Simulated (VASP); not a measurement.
# Mg3S2: single point with PBE

The system is Mg3S2.

```
Mg S
1.0
     4.86464    0.00000    0.00000
     0.00000    4.86464    0.00000
     0.00000    0.00000    5.88899
Mg S
3 2
Cartesian
  2.4323 2.4323 1.4333
  2.4323 2.4323 4.4557
  0.0000 0.0000 2.9445
  0.0000 2.4323 2.9445
  2.4323 0.0000 2.9445
```

The cell was generated, and may not be a known phase.

```
Program                : VASP 6.6.1
Task                   : single point
Functional             : PBE
Potentials or basis    : VASP PAW PBE potentials, release 64 (Mg, S)
Cutoff                 : 600 eV
k mesh                 : 4 × 4 × 3
Occupations            : gaussian, width 0.2 eV
Spin                   : no spin polarisation
Dipole correction      : no
Further INCAR settings : ALGO = Normal; EDIFF = 1e-06; NBANDS = 17
```

```yaml
Pressure: -0.1 GPa
Largest_force: 0.015 eV/Å
Band_gap_on_the_k_mesh: 0.34 eV (least direct gap 1.16 eV)
```

Forces on the atoms (eV/Å):
```
Mg   0.000  0.000 -0.015
Mg   0.000  0.000  0.015
Mg   0.000  0.000  0.000
S    0.000  0.000  0.000
S    0.000  0.000  0.000
```

Stress tensor (GPa, compression positive):
```
-0.07  0.00  0.00
 0.00 -0.07  0.00
 0.00  0.00 -0.18
```

Levels at points of the mesh, in eV from the valence-band top:
```csv
k point,band 6,band 7,band 8,band 9,band 10,band 11,band 12,band 13
"(0.00, 0.00, 0.00)",-2.11,-1.96,-1.96,-1.93,0.34,2.43,4.06,4.06
"(0.50, 0.00, 0.00)",-3.61,-3.25,-3.16,-0.65,1.32,3.37,3.59,4.00
"(0.50, 0.50, 0.00)",-2.99,-1.77,-1.15,0.00,1.54,2.00,2.00,2.28
```

It took 30 s on 1 thread of Intel Xeon 8481C, on a shared host, peak memory 0.25 GiB.

A k mesh can miss the band edges.
